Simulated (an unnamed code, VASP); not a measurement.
TiAl: VASP beside the unnamed code

```
CELL_PARAMETERS angstrom
3.17906 0.00000 0.00000
0.00000 3.17906 0.00000
0.00000 0.00000 3.17906
ATOMIC_POSITIONS crystal
Ti 0.03087 0.01798 0.05372
Al 0.50211 0.50923 0.44710
```

Change from the starting cell: atoms moved at random, drawn with an rms of 0.15 Å.

Alike in both runs: task single point; functional LDA; k mesh 6 × 6 × 6; occupations fermi-dirac, width 0.01 eV; non-collinear spin.

```csv
,VASP,unnamed code
version,VASP 6.6.1,unnamed code
potentials or method,"VASP PAW LDA potentials, release 64 (Ti_sv, Al)",unnamed-code PAW earlier set
plane-wave cutoff (eV),500,900
valence electrons in the cell,15,23
```

The unnamed code gave:

| Quantity | Value |
| --- | --- |
| gap on the k mesh at the Fermi level (eV) | none |
| pressure (GPa) | -1.3 |
| traceless stress, the component that is largest in VASP (GPa) | -3.10 |
| rms of the force components (eV/Å) | 1.207 |
| net moment per atom (μB) | 0.00 |

Which values does VASP return?

gap on the k mesh at the Fermi level (eV): none; pressure (GPa): -1.2; traceless stress, the component that is largest in VASP (GPa): -3.11; rms of the force components (eV/Å): 1.214; net moment per atom (μB): 0.02.

LDA's correlation is that of Perdew and Zunger in VASP and of Perdew and Wang (1992) in the unnamed code. Atom by atom the forces differ by 0.007 eV/Å (rms over components). A gap of «none» marks a metal or a gap that the smearing closes. VASP's potentials hold 15 valence electrons a cell and the unnamed code's 23, so a difference there can come from the potentials and not from the codes.

Run times:

- unnamed code: 40 s of wall time on 1 thread of an AMD EPYC 9B45 (Zen 5), started by `dft run input.yaml --threads 1 --pin off --max-ram 2560MiB --backend cpu --events-out ev --progress --plain --runs-dir out`.

Each time is that of a single run on a shared host, so it is rough. A time includes anything else that the run computed. The unnamed code was a development build. These times show the scale of the cost.
